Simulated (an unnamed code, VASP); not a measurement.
## Two plane-wave programs on Ti2O

```
CELL_PARAMETERS angstrom
-1.47572 -2.55602 0.00000
1.47572 -2.55602 0.00000
0.00000 0.00000 12.62801
ATOMIC_POSITIONS crystal
Ti 0.33333 0.33333 0.67433
Ti 0.33333 0.33333 0.29311
Ti 0.66667 0.66667 0.08810
Ti 0.66667 0.66667 0.46932
O 0.00000 0.00000 0.19061
O 0.00000 0.00000 0.57182
```

Alike in both runs: task single point; functional r2SCAN; k mesh 18 × 18 × 5; occupations gaussian, width 0.15 eV; no spin polarisation.

|  | VASP | unnamed code |
| --- | --- | --- |
| version | VASP 6.6.1 | unnamed code |
| potentials or method | VASP PAW PBE potentials, release 64 (Ti_sv, O) | scalar-relativistic, plane waves, PAW |
| plane-wave cutoff (eV) | 520 | 500 |
| valence electrons in the cell | 60 | 60 |

The unnamed code gave:

- gap on the k mesh at the Fermi level (eV): none
- pressure (GPa): -3.8
- traceless stress, the component that is largest in VASP (GPa): 1.96
- rms of the force components (eV/Å): 0.176

Question: What did VASP give for the same quantities?

Answer: gap on the k mesh at the Fermi level (eV): none; pressure (GPa): -3.0; traceless stress, the component that is largest in VASP (GPa): 1.87; rms of the force components (eV/Å): 0.179.

VASP's potentials were made for PBE, not for r2SCAN. Atom by atom the forces differ by 0.032 eV/Å (rms over components). A gap of «none» marks a metal or a gap that the smearing closes.

Run times:

- unnamed code: 29 s of wall time on 2 threads of a virtual AMD Turin (Zen 5), started by `dft run input.yaml --threads 2 --pin off --max-ram 5120MiB --backend cpu --events-out ev --progress --plain --runs-dir out`.

Each run was timed once on a shared host, so it is rough. A run may also have computed things that aren't shown. The unnamed code was a development build.
